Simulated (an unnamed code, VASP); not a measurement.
## AlNi3 in VASP and in the unnamed code

INCAR

```
SYSTEM = AlNi3
PREC = Accurate ; ENCUT = 600
EDIFF = 1E-6 ; ISMEAR = -1
SIGMA = 0.05 ; LREAL = .FALSE.
LASPH = .TRUE. ; NELM = 150
ALGO = Normal ; ISIF = 3
LWAVE = .FALSE. ; LCHARG = .FALSE.
ISPIN = 2 ; MAGMOM = 1 1 1 0
LORBIT = 11 ; LMAXMIX = 4
GGA = B5 ; ALDAX = 1.0
AGGAX = 1.0 ; AGGAC = 1.0
ALDAC = 0.0 ; IBRION = 2
NSW = 60 ; EDIFFG = -0.01
```

KPOINTS

```
regular mesh
0
G
  8 8 8
  0 0 0
```

POSCAR

```
AlNi3
1.0
    3.5230547267      0.0000000000      0.0000000000
    0.0000000000      3.5230547267      0.0000000000
    0.0000000000      0.0000000000      3.5230547267
Ni Al
3 1
Direct
    0.5000000000      0.5000000000      0.0000000000
    0.5000000000      0.0000000000      0.5000000000
    0.0000000000      0.5000000000      0.5000000000
    0.0000000000      0.0000000000      0.0000000000
```

The input input.yaml:

```yaml
crystal:
  lattice:
    - [3.5230547267, 0.0, 0.0]
    - [0.0, 3.5230547267, 0.0]
    - [0.0, 0.0, 3.5230547267]
  atoms:
    - { symbol: Ni, position: [0.5, 0.5, 0.0], spin: 1.0 }
    - { symbol: Ni, position: [0.5, 0.0, 0.5], spin: 1.0 }
    - { symbol: Ni, position: [0.0, 0.5, 0.5], spin: 1.0 }
    - { symbol: Al, position: [0.0, 0.0, 0.0] }
hamiltonian:
  xc: blyp
  pseudopotentials: { kind: paw }
magnetization:
  spin_polarized: true
kpoints:
  mp_grid: { grid: [8, 8, 8] }
scf:
  occupations: { method: fermi_dirac, width: 0.05 }
output:
  forces: true
  stress: true
  write_density: true
  write_potential: true
  elf: true
  volumetric_format: npy
relax:
  f_tol: 0.01
  max_steps: 40
  cell: { stress_tol: 0.05 }
```

Alike in both runs: task relaxation of cell and atoms; functional BLYP; k mesh 8 × 8 × 8; occupations fermi-dirac, width 0.05 eV; collinear spin.

|  | VASP | unnamed code |
| --- | --- | --- |
| version | VASP 6.6.1 | unnamed code |
| potentials or method | VASP PAW PBE potentials, release 64 (Ni, Al) | unnamed-code PAW |
| plane-wave cutoff (eV) | 600 | 420 |
| valence electrons in the cell | 33 | 57 |

|  | VASP | unnamed code | unnamed code less VASP |
| --- | --- | --- | --- |
| gap on the k mesh at the Fermi level, each at its own relaxed structure (eV) | none | none | - |
| net moment per atom (μB) | 0.17 | 0.18 | +0.008 |
| size of the moment on the site where the two differ most (μB) | 0.24 | 0.26 | +0.020 |
| relaxed volume (Å³/atom) | 11.83 | 11.80 | -0.021 |
| relaxed length of the cell vector where the two differ most in proportion (Å) | 3.617 | 3.614 | -0.0022 |

VASP's potentials were made for PBE, not for BLYP. Site moments also hang on the region over which each program counts them. A gap of «none» marks a metal or a gap that the smearing closes. VASP's potentials hold 33 valence electrons a cell and the unnamed code's 57, so a difference there can come from the potentials and not from the codes.

Noted on the unnamed code's run: the plane-wave basis is chosen anew once the cell has moved, so the energies of steps on either side of that aren't comparable.

How long it took:

|  | VASP | unnamed code |
| --- | --- | --- |
| wall time | not given | 26 s |
| run on | 1 core | 2 threads |
| processor | Intel Xeon 6975P-C (Granite Rapids) | Intel Xeon 6975P-C (Granite Rapids) |
| launch command | `mpirun -np 1 vasp_std > vasp.out` | `dft run input.yaml --threads 2 --pin off --max-ram 5632MiB --backend cpu --events-out ev --progress --plain --runs-dir out` |

Each run was timed once on a shared host, so it is rough. The unnamed code's time covers its whole relaxation, of 7 steps. The unnamed code was a development build. These times show the scale of the cost.
